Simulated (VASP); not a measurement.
# Pd (Im-3m) in VASP: single point with PBE

Aim: the single point of Pd with PBE.

Program: VASP 6.6.1. These are calculated values, not measurements. Logs are shortened: lines on timing, memory, paths and dates and some standing lists are left out, and cuts for length are marked.

### 1 The cell of the first run

Symmetry: Im-3m, No. 229, cubic system. The conventional cell has a = 3.148 Å, b = 3.148 Å, c = 3.148 Å, α = 90.00°, β = 90.00°, γ = 90.00°. Within 3.6 Å of Pd (site symmetry m-3m) lie 14 Pd at 2.73 to 3.15 Å.

This isn't the form of Pd at room conditions, which is fcc.

### 2 Single point, PBE (15.60 Å³/atom)

Contents of INCAR:

```
SYSTEM = Pd
ALGO     = Normal         ! electronic algorithm
EDIFF    = 1E-6           ! SCF threshold, eV
ENCUT    = 500            ! plane-wave cutoff, eV
GGA      = PE             ! functional
GGA_COMPAT= .FALSE.      
ISIF     = 2              ! what is computed and relaxed
ISMEAR   = 0              ! smearing method
LASPH    = .TRUE.         ! aspherical terms in the spheres
LCHARG   = .FALSE.        ! write CHGCAR
LREAL    = .FALSE.        ! projectors in reciprocal space
LWAVE    = .FALSE.        ! write WAVECAR
NBANDS   = 11             ! bands
NELM     = 120            ! most SCF steps
PREC     = Accurate       ! precision mode
SIGMA    = 0.05           ! smearing width, eV
```

Contents of KPOINTS:

```
k-points
0
G
  18 18 18
  0 0 0
```

Contents of POSCAR:

```
Pd
1.0
   -1.5739167277      1.5739167277      1.5739167277
    1.5739167277     -1.5739167277      1.5739167277
    1.5739167277      1.5739167277     -1.5739167277
Pd
1
Direct
    0.0000000000      0.0000000000      0.0000000000
```

Potentials or basis: VASP PAW PBE potentials, release 64 (Pd).

Command:

```console
$ cat potpaw_PBE.64/Pd/POTCAR > POTCAR
$ mpirun -np 1 vasp_std > vasp.out
```

OUTCAR:

```text
SYSTEM = Pd
   EDIFF = 1E-6
   ENCUT = 500
   GGA = PE
   ISIF = 2
   ISMEAR = 0
   LASPH = .TRUE.
   LREAL = .FALSE.
   NELM = 120
   PREC = Accurate

 ion  position               nearest neighbor table
   1  0.000  0.000  0.000-

  LATTYP: Found a body centered cubic cell.
 ALAT       =     3.1478334554

  Lattice vectors:

 A1 = (  -1.5739167277,   1.5739167277,   1.5739167277)
 A2 = (   1.5739167277,  -1.5739167277,   1.5739167277)
 A3 = (   1.5739167277,   1.5739167277,  -1.5739167277)

Analysis of symmetry for initial positions (statically):
=====================================================================
 Subroutine PRICEL returns:
 Original cell was already a primitive cell.

 Routine SETGRP: Setting up the symmetry group for a
 body centered cubic supercell.

 Subroutine GETGRP returns: Found 48 space group operations
 (whereof 48 operations were pure point group operations)
 out of a pool of 48 trial point group operations.

The static configuration has the point symmetry O_h .

Analysis of symmetry for dynamics (positions and initial velocities):
=====================================================================
 Subroutine PRICEL returns:
 Original cell was already a primitive cell.

 Routine SETGRP: Setting up the symmetry group for a
 body centered cubic supercell.

 Subroutine GETGRP returns: Found 48 space group operations
 (whereof 48 operations were pure point group operations)
 out of a pool of 48 trial point group operations.

The dynamic configuration has the point symmetry O_h .

 Subroutine INISYM returns: Found 48 space group operations
 (whereof 48 operations are pure point group operations),
 and found     1 'primitive' translations

----------------------------------------------------------------------------------------

                                     Primitive cell

  volume of cell :      15.5957

  direct lattice vectors                    reciprocal lattice vectors
    -1.573916728  1.573916728  1.573916728     0.000000000  0.317678814  0.317678814
     1.573916728 -1.573916728  1.573916728     0.317678814  0.000000000  0.317678814
     1.573916728  1.573916728 -1.573916728     0.317678814  0.317678814  0.000000000

  length of vectors
     2.726103739  2.726103739  2.726103739     0.449265688  0.449265688  0.449265688

  position of ions in fractional coordinates (direct lattice)
     0.000000000  0.000000000  0.000000000

  ion indices of the primitive-cell ions
[... 79 lines left out ...]
   NFREE  =      0    steps in history (QN), initial steepest desc. (CG)
   ISIF   =      2    stress and relaxation
   ISYM   =      2    0-nonsym 1-usesym 2-fastsym
   POTIM  = 0.5000    time-step for ionic-motion
   TEBEG  =    0.0;   TEEND  =   0.0 temperature during run
   PSTRESS=    0.0 pullay stress
   NELECT =      10.0000    total number of electrons
   NUPDOWN=      -1.0000    fix difference up-down
   EMIN   =  10.00;   EMAX   =-10.00  energy-range for DOS
   EFERMI =   0.00;   METHOD = LEGACY
   ISMEAR =     0;   SIGMA  =   0.05  broadening in eV -4-tet -1-fermi 0-gaus
   EFERMI_NEDOS =   21; number of points for ismear=-14 and -15
   IALGO  =     38    algorithm
   IMIX   =      4    mixing-type and parameters
     AMIX     =   0.40;   BMIX     =  1.00
     AMIX_MAG =   1.60;   BMIX_MAG =  1.00
  volume/ion in A,a.u.               =      15.60       105.25
  Fermi-wavevector in a.u.,A,eV,Ry     =   1.411691  2.667710 27.114676  1.992872
  Thomas-Fermi vector in A             =   2.533517
   LORBIT       =      0    0 simple, 1 ext, 2 COOP (PROOUT), +10 PAW based schemes
   GGA     = PE    functional components
   LHFCALC =     F    Hartree Fock is set to
   AEXX    =    0.0000 exact exchange contribution
   IVDW    =     0    specifies the selected vdW correction
   LEPSILON=     F    determine dielectric tensor
   LRPA    =     F    only Hartree local field effects (RPA)
 non-spin polarized calculation
 Gauss-broadening in eV      SIGMA  =   0.05
  energy-cutoff  :      500.00
  volume of cell :       15.60
 maximum number of plane-waves:       410
   NGX =  9   NGY =  9   NGZ =  9

 number of electron      10.0000004 magnetization

 Free energy of the ion-electron system (eV)
  ---------------------------------------------------
  ext. energy  EPLUGINS =         0.00000000
  ---------------------------------------------------
  free energy    TOTEN  =        -5.17508344 eV

  energy without entropy =       -5.17313239  energy(sigma->0) =       -5.17410791

 E-fermi :   8.8726     XC(G=0): -12.8344

 val. band max:        8.8718787276   @ k =   0.5000   0.5000   0.4444
 cond. band min:       8.8746842302   @ k =  -0.3889   0.3889   0.1111
 fundamental gap:      0.0028055027
 Fermi energy:         8.8725965855

 k-point     1 :       0.0000    0.0000    0.0000
  band No.  band energies     occupation
      1       2.1628      2.00000
      2       6.1543      2.00000
      3       6.1543      2.00000
      4       6.1543      2.00000
      5       7.9887      2.00000
      6       7.9887      2.00000
      7      28.1359      0.00000
      8      28.1359      0.00000
      9      28.1359      0.00000
     10      36.1185      0.00000
     11      36.1209      0.00000
[... 309 lines left out ...]
 k-point    24 :       0.3889    0.1111    0.0000
  band No.  band energies     occupation
      1       4.2528      2.00000
      2       5.1598      2.00000
      3       7.5872      2.00000
      4       7.8901      2.00000
      5       8.6430      2.00000
      6      11.2833      0.00000
      7      17.1228      0.00000
      8      23.3207      0.00000
      9      25.5814      0.00000
     10      32.2783      0.00000
     11      34.8424      0.00000

 [... further k-points ...]

------------------------ aborting loop because EDIFF is reached ----------------------------------------

  FORCE on cell =-STRESS in cart. coord.  units (eV):
  Direction    XX          YY          ZZ          XY          YZ          ZX
  --------------------------------------------------------------------------------------
  -------------------------------------------------------------------------------------
  Total       -0.1886445     -0.1886445     -0.1886445      0.0000000     -0.0000000      0.0000000
  in kB      -19.3798057    -19.3798057    -19.3798057      0.0000000     -0.0000000      0.0000000
  external PRESSURE =     -19.3798057 kB  Pullay stress =       0.0000000 kB

 VOLUME and BASIS-vectors are now :
 -----------------------------------------------------------------------------
  energy-cutoff  :      500.00
  volume of cell :       15.60
      direct lattice vectors                 reciprocal lattice vectors
    -1.573916728  1.573916728  1.573916728     0.000000000  0.317678814  0.317678814
     1.573916728 -1.573916728  1.573916728     0.317678814  0.000000000  0.317678814
     1.573916728  1.573916728 -1.573916728     0.317678814  0.317678814  0.000000000

 POSITION                                       TOTAL-FORCE (eV/Angst)
 -----------------------------------------------------------------------------------
      0.00000      0.00000      0.00000         0.000000     -0.000000      0.000000
 -----------------------------------------------------------------------------------
    total drift:                                0.000000     -0.000000      0.000000

  FREE ENERGIE OF THE ION-ELECTRON SYSTEM (eV)
  ---------------------------------------------------
  free  energy   TOTEN  =        -5.1750834421 eV

  energy  without entropy=       -5.1731323860  energy(sigma->0) =       -5.17410791
```

OSZICAR:

```text
N       E                     dE             d eps       ncg     rms          rms(c)
DAV:   1     0.414628346061E+02    0.41463E+02   -0.50060E+03  4354   0.820E+02
DAV:   2    -0.486080971934E+01   -0.46324E+02   -0.44808E+02  4785   0.178E+02
DAV:   3    -0.542071465571E+01   -0.55990E+00   -0.55882E+00  5132   0.209E+01
DAV:   4    -0.542334588887E+01   -0.26312E-02   -0.26309E-02  5213   0.152E+00
DAV:   5    -0.542337717244E+01   -0.31284E-04   -0.31284E-04  5462   0.147E-01    0.651E+00
DAV:   6    -0.518543336504E+01    0.23794E+00   -0.10537E+00  5229   0.814E+00    0.319E+00
DAV:   7    -0.517798556079E+01    0.74478E-02   -0.74226E-03  5417   0.683E-01    0.173E+00
DAV:   8    -0.517508317911E+01    0.29024E-02   -0.96081E-04  5311   0.221E-01    0.553E-02
DAV:   9    -0.517508344212E+01   -0.26301E-06   -0.93491E-06  5512   0.267E-02
   1 F= -.51750834E+01 E0= -.51741079E+01  d E =-.195106E-02
```

Run time: 15 s. Hardware: 1 thread of Intel Xeon 8481C, shared host; peak memory 0.15 GiB.

What came out:

| Item | Value |
| --- | --- |
| Free energy | -5.1751 eV |
| Pressure | -1.9 GPa |
| Band gap on the k mesh | zero (bands 5 and 6 overlap by 1.51 eV) |

Levels at points of the mesh, in eV from the Fermi level:
| k point | band 1 | band 2 | band 3 | band 4 | band 5 | band 6 | band 7 | band 8 | band 9 | band 10 |
| --- | --- | --- | --- | --- | --- | --- | --- | --- | --- | --- |
| (0.00, 0.00, 0.00) | -6.71 | -2.72 | -2.72 | -2.72 | -0.88 | -0.88 | 19.26 | 19.26 | 19.26 | 27.25 |
| (0.50, 0.00, 0.00) | -4.88 | -3.82 | -0.96 | -0.67 | 0.54 | 1.51 | 7.50 | 15.01 | 17.33 | 23.60 |
| (0.50, 0.50, 0.50) | -4.80 | -4.80 | 0.19 | 0.19 | 0.19 | 9.04 | 9.04 | 9.04 | 16.86 | 17.05 |
